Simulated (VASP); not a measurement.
Write the native input for VASP 6.6.1 that does the following.

* Task: single point
* Functional: PBE
* Potentials or basis: VASP PAW PBE potentials, release 64 (Ir, Rh_pv)
* Cutoff: 520 eV
* k mesh: 6 × 6 × 1
* Occupations: gaussian, width 0.1 eV
* Spin: collinear spin, ferromagnetic start
* Starting moments: [1.0, 1.0, 1.0, 1.0, 1.0, 1.0, 1.0, 1.0, 1.0, 1.0] μB
* Dipole correction: no
* Further INCAR settings: ALGO = Fast; EDIFF = 1e-06; NBANDS = 78

The structure of Ir2Rh3 lies in POSCAR:

```
Ir2Rh3
1.0
    2.7523025950      0.0000000000      0.0000000000
   -1.3761512975      2.3835639662      0.0000000000
    0.0000000000      0.0000000000     21.8406080878
Ir Rh
4 6
Direct
    0.3333333333      0.6666666667      0.9493174876
    0.3333333333      0.6666666667      0.1509908034
    0.6666666667      0.3333333333      0.8490091966
    0.6666666667      0.3333333333      0.0506825124
    0.3333333333      0.6666666667      0.7488995298
    0.3333333333      0.6666666667      0.3512696981
    0.3333333333      0.6666666667      0.5496041939
    0.6666666667      0.3333333333      0.2511004702
    0.6666666667      0.3333333333      0.4503958061
    0.6666666667      0.3333333333      0.6487303019
```

These files were run (other wordings do the same):

INCAR

```
  ALGO = Fast
  EDIFF = 1E-6
  ENCUT = 520
  GGA = PE
  ISIF = 2
  ISMEAR = 0
  ISPIN = 2
  LASPH = True
  LCHARG = False
  LMAXMIX = 4
  LORBIT = 11
  LREAL = False
  LWAVE = False
  MAGMOM = 1 1 1 1 1 1 1 1 1 1
  NBANDS = 78
  NELM = 150
  PREC = Accurate
  SIGMA = 0.1
```

KPOINTS

```
k-points
0
Gamma
  6 6 1
```

Potentials or basis: VASP PAW PBE potentials, release 64 (Ir, Rh_pv).

Launch:

```bash
$ cat potpaw_PBE.64/Ir/POTCAR potpaw_PBE.64/Rh_pv/POTCAR > POTCAR
$ mpirun -np 1 vasp_std > vasp.out
```

Results of the run:

```json
{"Pressure": "0.2 GPa", "Largest force": "0.022 eV/Å", "Band gap on the k mesh": "zero (filled and empty bands overlap)", "Net moment": "0.03 μB per cell", "Valence electrons inside the program's atomic spheres": "Ir 8.33, 8.30 (each value once); Rh 13.74, 13.73 (each value once)"}
```

Caveat: the k points lie up to 0.44 Å⁻¹ apart, too coarse for converged energies and pressures of a metal; spin-orbit coupling is left out, which moves the levels of the heavy elements.

Run time: 22 min on 1 thread of Intel Xeon 8259CL (shared host), peak memory 0.37 GiB.
